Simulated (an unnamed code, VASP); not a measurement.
## One calculation of In6O, two programs

```xyz
7
Lattice="-3.9003 3.9003 3.9003 3.9003 -3.9003 3.9003 3.9003 3.9003 -3.9003" Properties=species:S:1:pos:R:3 pbc="T T T"
In    2.3921    0.0000    0.0000
In    5.4085    0.0000    0.0000
In    0.0000    2.3921    0.0000
In    0.0000    5.4085    0.0000
In    0.0000    0.0000    2.3921
In    0.0000    0.0000    5.4085
O     0.0000    0.0000    0.0000
```

Change from the starting cell: species swapped into the RuF6 type (Im-3m, No. 229).

Alike in both runs: functional PBE; k mesh 3 × 3 × 3; occupations gaussian, width 0.2 eV; no spin polarisation.

The unnamed code relaxed the structure, and its values are those at the end. VASP's run is a single point on that final structure, the one shown.

|  | VASP | unnamed code |
| --- | --- | --- |
| version | VASP 6.6.1 | unnamed code |
| potentials or method | VASP PAW PBE potentials, release 64 (In_d, O), cutoff 600 eV | scalar-relativistic, plane waves, PAW |
| valence electrons in the cell | 84 | 84 |

|  | VASP | unnamed code | unnamed code less VASP |
| --- | --- | --- | --- |
| gap on the k mesh at the Fermi level (eV) | none | none | - |
| pressure (GPa) | 0.3 | 0.2 | -0.01 |
| rms of the force components (eV/Å) | 0.037 | 0.031 | -0.0054 |

A gap of «none» marks a metal or a gap that the smearing closes.

The k mesh is coarse, so the values compare programs but aren't converged.

How long it took:

|  | unnamed code | VASP |
| --- | --- | --- |
| wall time | 7.6 s | not given |
| run on | 1 thread | 1 core |
| processor | Intel Xeon 6975P-C (Granite Rapids) | Intel Xeon 8259CL |
| launch command | `dft run input.yaml --threads 1 --pin off --max-ram 2560MiB --backend cpu --events-out ev --progress --plain --runs-dir out` | `mpirun -np 1 vasp_std > vasp.out` |

Each time is that of a single run on a shared host, so it is rough. The unnamed code's time covers its whole relaxation, of 4 steps. The unnamed code was a development build.
